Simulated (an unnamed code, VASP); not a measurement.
SnPb3S4: VASP beside the unnamed code

```
Sn Pb S
1.0
     5.97322    0.00000    0.00000
     0.00000    5.97322    0.00000
     0.00000    0.00000    5.97322
Sn Pb S
1 3 4
Direct
  0.00000 0.00000 0.00000
  0.50000 0.50000 0.00000
  0.00000 0.50000 0.50000
  0.50000 0.00000 0.50000
  0.00000 0.00000 0.50000
  0.50000 0.00000 0.00000
  0.00000 0.50000 0.00000
  0.50000 0.50000 0.50000
```

Alike in both runs: functional PBE; k mesh 6 × 6 × 6; occupations gaussian, width 0.1 eV; no spin polarisation.

The unnamed code relaxed the structure, and its values are those at the end. VASP's run is a single point on that final structure, the one shown.

```csv
,VASP,unnamed code
version,VASP 6.6.1,unnamed code
potentials or method,"VASP PAW PBE potentials, release 64 (Sn_d, Pb_d, S)","scalar-relativistic, plane waves, PAW"
plane-wave cutoff (eV),520,420
valence electrons in the cell,80,80
```

The unnamed code gave:

* gap on the k mesh at the Fermi level (eV): none
* pressure (GPa): 0.0

Problem. Estimate VASP's values.

Solution. gap on the k mesh at the Fermi level (eV): none; pressure (GPa): -0.1.

A gap of «none» marks a metal or a gap that the smearing closes. With one functional, cell and mesh, what is left measures potentials, basis and numerics.

Spin-orbit coupling is off throughout.

Run times:

|  | VASP | unnamed code |
| --- | --- | --- |
| wall time | not given | 128 s |
| run on | 1 core | 1 thread |
| processor | Intel Xeon Platinum 8259CL (Skylake/Cascade Lake) | Intel Xeon at 2.5 GHz (Skylake/Cascade Lake) |
| launch command | `mpirun -np 1 vasp_std > vasp.out` | `dft run input.yaml --threads 1 --pin off --max-ram 2560MiB --backend cpu --events-out ev --progress --plain --runs-dir out` |

Each run was timed once on a host shared with other jobs, which can slow it. The unnamed code's time covers its whole relaxation, of 4 steps. The unnamed code was a development build. These times show the scale of the cost.
